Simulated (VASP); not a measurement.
A run of VASP 6.6.1 is set up as follows.

Contents of INCAR:

```
  ALGO = Normal
  EDIFF = 1E-7
  ENCUT = 520
  GGA = PE
  ISIF = 2
  ISMEAR = -1
  LASPH = T
  LCHARG = F
  LREAL = F
  LWAVE = F
  NBANDS = 46
  NELM = 60
  PREC = Accurate
  SIGMA = 0.02
```

KPOINTS

```
k-points
0
Gamma
  8 8 4
```

File POSCAR:

```
ZnSnN2
1.0
    3.4806170429      0.0000000000      0.0000000000
    0.0000000000      3.4806170429      0.0000000000
    0.0000000000      0.0000000000      9.0327848946
Zn N Sn
2 4 2
Direct
    0.5000000000      0.0000000000      0.9044325194
    0.0000000000      0.5000000000      0.0955674806
    0.5000000000      0.5000000000      0.0000000000
    0.0000000000      0.0000000000      0.2432612901
    0.5000000000      0.5000000000      0.5000000000
    0.0000000000      0.0000000000      0.7567387099
    0.5000000000      0.0000000000      0.3552999183
    0.0000000000      0.5000000000      0.6447000817
```

Potentials or basis: VASP PAW PBE potentials, release 64 (Zn, N, Sn_d).

Run with:

```console
$ cat potpaw_PBE.64/Zn/POTCAR potpaw_PBE.64/N/POTCAR potpaw_PBE.64/Sn_d/POTCAR > POTCAR
$ mpirun -np 1 vasp_std > vasp.out
```

Estimate the largest force.

0.249 eV/Å.

Estimate the pressure.

5.0 GPa.

Estimate the band gap on the k mesh.

zero (bands 36 and 37 overlap by 0.09 eV).

Stress tensor (GPa, compression positive):
```
5.17 0.00 0.00
0.00 5.17 0.00
0.00 0.00 4.67
```

Caveat: the cell stands under pressure; semilocal functionals underestimate gaps, and a narrow one can read as zero; spin-orbit coupling is left out, which moves the levels of the heavy elements.

Time and hardware: the PBE single point behind this (8 atoms in its input) took 3.8 min (wall time) on one MPI rank of Intel Xeon 8481C. The host was shared, so the time is rough.
